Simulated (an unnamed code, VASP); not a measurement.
One calculation of RbLaSn3, two programs

The input INCAR:

```
PREC     = Accurate       # precision mode
ENCUT    = 600            # plane-wave cutoff, eV
EDIFF    = 1E-6           # SCF threshold, eV
ISMEAR   = 0              # smearing method
SIGMA    = 0.2            # smearing width, eV
LREAL    = False          # projectors in reciprocal space
LASPH    = True           # aspherical terms in the spheres
NELM     = 80             # most SCF steps
ALGO     = Normal         # electronic algorithm
ISIF     = 3              # what is computed and relaxed
LWAVE    = False          # write WAVECAR
LCHARG   = False          # write CHGCAR
GGA      = PE             # functional
IBRION   = 2              # ionic algorithm
NSW      = 36             # ionic steps
EDIFFG   = -0.08          # ionic threshold
```

Contents of KPOINTS:

```
Automatic mesh
0
Gamma
  3 3 3
```

File POSCAR:

```
RbLaSn3
1.0
    3.7156460800      2.1452292600      3.0274083800
   -3.7156460800      2.1452292600      3.0274083800
    0.0000000000     -4.2904585300      3.0274083800
Rb La Sn
1 1 3
Direct
    0.0539320000      0.0539320000      0.0539320000
    0.5472109900      0.5472109900      0.5472109900
    0.5431789800      0.5431789800      0.0465040000
    0.5431789800      0.0465040000      0.5431789800
    0.0465040000      0.5431789800      0.5431789800
```

Input for the unnamed code:

```yaml
crystal:
  lattice:
    - [3.71564608, 2.14522926, 3.02740838]
    - [-3.71564608, 2.14522926, 3.02740838]
    - [0.0, -4.29045853, 3.02740838]
  atoms:
    - { symbol: Rb, position: [0.053932, 0.053932, 0.053932] }
    - { symbol: La, position: [0.54721099, 0.54721099, 0.54721099] }
    - { symbol: Sn, position: [0.54317898, 0.54317898, 0.046504] }
    - { symbol: Sn, position: [0.54317898, 0.046504, 0.54317898] }
    - { symbol: Sn, position: [0.046504, 0.54317898, 0.54317898] }
basis:
  ecutwfc: 420
kpoints:
  mp_grid: { grid: [3, 3, 3] }
hamiltonian:
  xc: pbe
scf:
  occupations: { method: gaussian, width: 0.2 }
  lower_state_search: "off"
output:
  forces: true
  stress: true
  eigenvalues: true
relax:
  adjacent_minimum: "off"
  f_tol: 0.08
  max_steps: 16
  cell: { stress_tol: 0.8 }
```

Change from the starting cell: species swapped into the CsTlF3 type (R3m, No. 160).

Alike in both runs: task relaxation of cell and atoms; functional PBE; k mesh 3 × 3 × 3; occupations gaussian, width 0.2 eV; no spin polarisation.

|  | VASP | unnamed code |
| --- | --- | --- |
| version | VASP 6.6.1 | unnamed code |
| potentials or method | VASP PAW PBE potentials, release 64 (Rb_sv, La, Sn_d), cutoff 600 eV | scalar-relativistic, plane waves, PAW |
| valence electrons in the cell | 62 | 62 |

|  | VASP | unnamed code | unnamed code less VASP |
| --- | --- | --- | --- |
| gap on the k mesh at the Fermi level, each at its own relaxed structure (eV) | none | none | - |
| relaxed volume (Å³/atom) | 47.27 | 41.94 | -5.332 |
| relaxed length of the cell vector where the two differ most in proportion (Å) | 6.183 | 5.947 | -0.2362 |

A gap of «none» marks a metal or a gap that the smearing closes. One of these differences is far larger than is usual between the two programs; its cause wasn't traced.

The k mesh is coarse, so the values compare programs but aren't converged. Spin-orbit coupling is off throughout. Noted on VASP's run: the volume moved by over 15 %.

Time and hardware:

- unnamed code: 147 s of wall time on 1 thread of an Intel Xeon at 2.5 GHz (Skylake/Cascade Lake), started by `dft run input.yaml --threads 1 --pin off --max-ram 2560MiB --backend cpu --events-out ev --progress --plain --runs-dir out`.

Each time is that of a single run on a shared host, so it is rough. The unnamed code's time covers its whole relaxation, of 12 steps. The unnamed code was a development build. These times show the scale of the cost.
